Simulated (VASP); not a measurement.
# La3Hf (Pm-3m) in VASP: further runs

La3Hf is run at these levels: PBE, PBE+U; tasks: single point.

Program: VASP 6.6.1. These are calculated values, not measurements. Logs are shortened: lines on timing, memory, paths and dates and some standing lists are left out, and cuts for length are marked.

## 1. The cell of the first run

The structure is cubic, space group Pm-3m (No. 221). Conventional cell: a = 4.964 Å, b = 4.964 Å, c = 4.964 Å, α = 90.00°, β = 90.00°, γ = 90.00°. Hf (site symmetry m-3m) has 12 La at 3.51 Å within 4.6 Å. Within 4.6 Å of La (site symmetry 4/mmm) lie 4 Hf at 3.51 Å and 8 La at 3.51 Å.

## 2. Single point, PBE

INCAR

```
ALGO = Normal
EDIFF = 1E-6
ENCUT = 500
GGA = PE
GGA_COMPAT = False
ISIF = 2
ISMEAR = 1
LASPH = True
LCHARG = True
LELF = True
LMAXMIX = 6
LREAL = False
LVHAR = True
LWAVE = False
NBANDS = 30
NELM = 200
PREC = Accurate
SIGMA = 0.0342
```

KPOINTS

```
k-points
0
Gamma
  7 7 7
```

POSCAR

```
La3Hf
1.0
    4.9639740000      0.0000000000      0.0000000000
    0.0000000000      4.9639740000      0.0000000000
    0.0000000000      0.0000000000      4.9639740000
Hf La
1 3
Direct
    0.0000000000      0.0000000000      0.0000000000
    0.0000000000      0.5000000000      0.5000000000
    0.5000000000      0.0000000000      0.5000000000
    0.5000000000      0.5000000000      0.0000000000
```

Potentials or basis: VASP PAW PBE potentials, release 64 (Hf_pv, La).

Started as:

```
> cat potpaw_PBE.64/Hf_pv/POTCAR potpaw_PBE.64/La/POTCAR > POTCAR
> mpirun -np 1 vasp_std > vasp.out
```

OUTCAR:

```text
EDIFF = 1E-6
   ENCUT = 500
   GGA = PE
   ISIF = 2
   ISMEAR = 1
   LASPH = True
   LREAL = False
   NELM = 200
   PREC = Accurate

 ion  position               nearest neighbor table
   1  0.000  0.000  0.000-   2 3.51   3 3.51   4 3.51   2 3.51   3 3.51   2 3.51   4 3.51   2 3.51
                             3 3.51   4 3.51   3 3.51   4 3.51
   2  0.000  0.500  0.500-   1 3.51   3 3.51   4 3.51   1 3.51   4 3.51   1 3.51   3 3.51   1 3.51
                             3 3.51   4 3.51   4 3.51   3 3.51
   3  0.500  0.000  0.500-   1 3.51   2 3.51   4 3.51   1 3.51   4 3.51   2 3.51   4 3.51   4 3.51
                             1 3.51   2 3.51   1 3.51   2 3.51
   4  0.500  0.500  0.000-   1 3.51   2 3.51   3 3.51   2 3.51   3 3.51   1 3.51   3 3.51   3 3.51
                             1 3.51   2 3.51   2 3.51   1 3.51

  LATTYP: Found a simple cubic cell.
 ALAT       =     4.9639740000

  Lattice vectors:

 A1 = (   4.9639740000,   0.0000000000,   0.0000000000)
 A2 = (   0.0000000000,   4.9639740000,   0.0000000000)
 A3 = (   0.0000000000,   0.0000000000,   4.9639740000)

Analysis of symmetry for initial positions (statically):
=====================================================================
 Subroutine PRICEL returns:
 Original cell was already a primitive cell.

 Routine SETGRP: Setting up the symmetry group for a
 simple cubic supercell.

 Subroutine GETGRP returns: Found 48 space group operations
 (whereof 48 operations were pure point group operations)
 out of a pool of 48 trial point group operations.

The static configuration has the point symmetry O_h .

Analysis of symmetry for dynamics (positions and initial velocities):
=====================================================================
 Subroutine PRICEL returns:
 Original cell was already a primitive cell.

 Routine SETGRP: Setting up the symmetry group for a
 simple cubic supercell.

 Subroutine GETGRP returns: Found 48 space group operations
 (whereof 48 operations were pure point group operations)
 out of a pool of 48 trial point group operations.

The dynamic configuration has the point symmetry O_h .

 Subroutine INISYM returns: Found 48 space group operations
 (whereof 48 operations are pure point group operations),
 and found     1 'primitive' translations

----------------------------------------------------------------------------------------
[... 90 lines left out ...]
   ENCUT  =  500.0 eV  36.75 Ry    6.06 a.u.   9.05  9.05  9.05*2*pi/ulx,y,z
   NELM   =    200;   NELMIN=  2; NELMDL= -5     # of ELM steps
   EDIFF  = 0.1E-05   stopping-criterion for ELM
   LREAL  =      F    real-space projection
   EDIFFG = 0.1E-04   stopping-criterion for IOM
   NSW    =      0    number of steps for IOM
   IBRION =     -1    ionic relax: 0-MD 1-quasi-New 2-CG
   NFREE  =      0    steps in history (QN), initial steepest desc. (CG)
   ISIF   =      2    stress and relaxation
   ISYM   =      2    0-nonsym 1-usesym 2-fastsym
   POTIM  = 0.5000    time-step for ionic-motion
   TEBEG  =    0.0;   TEEND  =   0.0 temperature during run
   PSTRESS=    0.0 pullay stress
   NELECT =      43.0000    total number of electrons
   NUPDOWN=      -1.0000    fix difference up-down
   EMIN   =  10.00;   EMAX   =-10.00  energy-range for DOS
   EFERMI =   0.00;   METHOD = LEGACY
   ISMEAR =     1;   SIGMA  =   0.03  broadening in eV -4-tet -1-fermi 0-gaus
   EFERMI_NEDOS =   21; number of points for ismear=-14 and -15
   IALGO  =     38    algorithm
   IMIX   =      4    mixing-type and parameters
     AMIX     =   0.40;   BMIX     =  1.00
     AMIX_MAG =   1.60;   BMIX_MAG =  1.00
  volume/ion in A,a.u.               =      30.58       206.36
  Fermi-wavevector in a.u.,A,eV,Ry     =   1.155407  2.183402 18.163291  1.334964
  Thomas-Fermi vector in A             =   2.292035
   LORBIT       =      0    0 simple, 1 ext, 2 COOP (PROOUT), +10 PAW based schemes
   GGA     = PE    functional components
   LHFCALC =     F    Hartree Fock is set to
   AEXX    =    0.0000 exact exchange contribution
   IVDW    =     0    specifies the selected vdW correction
   LEPSILON=     F    determine dielectric tensor
   LRPA    =     F    only Hartree local field effects (RPA)
 non-spin polarized calculation
 Methfessel and Paxton  Order N= 1 SIGMA  =   0.03
  energy-cutoff  :      500.00
  volume of cell :      122.32
 maximum number of plane-waves:      3122
   NGX = 19   NGY = 19   NGZ = 19

 number of electron      43.0000009 magnetization

 Free energy of the ion-electron system (eV)
  ---------------------------------------------------
  ext. energy  EPLUGINS =         0.00000000
  ---------------------------------------------------
  free energy    TOTEN  =       -23.75253573 eV

  energy without entropy =      -23.75194164  energy(sigma->0) =      -23.75233770

 E-fermi :   8.1243     XC(G=0): -10.2661

 val. band max:        8.1123942303   @ k =   0.4286   0.4286   0.1429
 cond. band min:       8.1617240979   @ k =   0.4286   0.4286   0.0000
 fundamental gap:      0.0493298676
 Fermi energy:         8.1243011123

 k-point     1 :       0.0000    0.0000    0.0000
  band No.  band energies     occupation
      1     -24.3847      2.00000
      2     -23.9739      2.00000
      3     -23.9739      2.00000
      4     -22.9304      2.00000
      5     -22.9304      2.00000
      6     -22.9304      2.00000
[... 649 lines left out ...]
     29       9.9049      0.00000
     30       9.9234      0.00000

------------------------ aborting loop because EDIFF is reached ----------------------------------------

  FORCE on cell =-STRESS in cart. coord.  units (eV):
  Direction    XX          YY          ZZ          XY          YZ          ZX
  --------------------------------------------------------------------------------------
  -------------------------------------------------------------------------------------
  Total        1.6278116      1.6278116      1.6278116     -0.0000000     -0.0000000      0.0000000
  in kB       21.3219165     21.3219165     21.3219165     -0.0000000     -0.0000000      0.0000000
  external PRESSURE =      21.3219165 kB  Pullay stress =       0.0000000 kB

 VOLUME and BASIS-vectors are now :
 -----------------------------------------------------------------------------
  energy-cutoff  :      500.00
  volume of cell :      122.32
      direct lattice vectors                 reciprocal lattice vectors
     4.963974000  0.000000000  0.000000000     0.201451498  0.000000000  0.000000000
     0.000000000  4.963974000  0.000000000     0.000000000  0.201451498  0.000000000
     0.000000000  0.000000000  4.963974000     0.000000000  0.000000000  0.201451498

 POSITION                                       TOTAL-FORCE (eV/Angst)
 -----------------------------------------------------------------------------------
      0.00000      0.00000      0.00000         0.000000      0.000000      0.000000
      0.00000      2.48199      2.48199         0.000000      0.000000      0.000000
      2.48199      0.00000      2.48199         0.000000      0.000000      0.000000
      2.48199      2.48199      0.00000         0.000000      0.000000      0.000000
 -----------------------------------------------------------------------------------
    total drift:                                0.000000      0.000000      0.000000

  FREE ENERGIE OF THE ION-ELECTRON SYSTEM (eV)
  ---------------------------------------------------
  free  energy   TOTEN  =       -23.7525357349 eV

  energy  without entropy=      -23.7519416404  energy(sigma->0) =      -23.75233770
```

Wall time 96 s (1 thread of Intel Xeon 8259CL, shared host); peak memory 0.25 GiB.

Results:

```
Free energy            : -23.7525 eV
Pressure               : 2.1 GPa
Band gap on the k mesh : zero (an odd number of electrons rules out a gap without spin polarisation)
```

Caveat: spin-orbit coupling is left out, which moves the levels of the heavy elements.

## 3. Single point, PBE+U

INCAR

```
SYSTEM = La3Hf
PREC = Accurate
ENCUT = 500
EDIFF = 1E-6
ISMEAR = 1
SIGMA = 0.0342
LREAL = .False.
LASPH = .True.
NELM = 200
ALGO = Normal
ISIF = 2
LWAVE = .False.
LCHARG = .False.
LMAXMIX = 6
LDAU = .True.
LDAUTYPE = 2
LDAUL = 2 -1
LDAUU = 2 0
LDAUJ = 0 0
LDAUPRINT = 1
GGA = PE
NBANDS = 30
GGA_COMPAT = .False.
```

KPOINTS

```
regular mesh
0
Gamma
  4 4 4
  0 0 0
```

POSCAR is that of step 2.

Potentials or basis: VASP PAW PBE potentials, release 64 (Hf_pv, La).

Started as:

```
> cat potpaw_PBE.64/Hf_pv/POTCAR potpaw_PBE.64/La/POTCAR > POTCAR
> mpirun -np 1 vasp_std > vasp.out
```

Run time: 47 s. Hardware: 1 thread of Intel Xeon 8481C, shared host; peak memory 0.22 GiB.

Results (log left out):

```
Free energy            : -22.5841 eV
Pressure               : 2.9 GPa
Band gap on the k mesh : zero (an odd number of electrons rules out a gap without spin polarisation)
```

Levels at points of the mesh, in eV from the Fermi level:
```
           k point  band 20  band 21  band 22  band 23  band 24  band 25
(0.00, 0.00, 0.00)    -1.72    -1.72    -1.72     1.49     1.49     1.49
(0.50, 0.00, 0.00)    -0.73    -0.57     0.05     0.05     0.51     0.51
(0.50, 0.50, 0.00)    -0.30     0.11     0.11     0.13     0.37     0.37
(0.50, 0.50, 0.50)     1.02     1.03     1.18     1.18     1.19     1.54
```

Eigenvalues of the final occupation matrices:
```tsv
site	spin	trace	eigenvalues
site 1 d	1	0.67	0.13 0.13 0.14 0.14 0.14
site 1 d	2	0.67	0.13 0.13 0.14 0.14 0.14
```

Caveat: spin-orbit coupling is left out, which moves the levels of the heavy elements; U without spin polarisation on a metal has little footing; the U is typed as a test and isn't derived for this compound.

[end of part 1 of 2]

The gap in the log of VASP goes by the Fermi energy; the results here count the filled bands.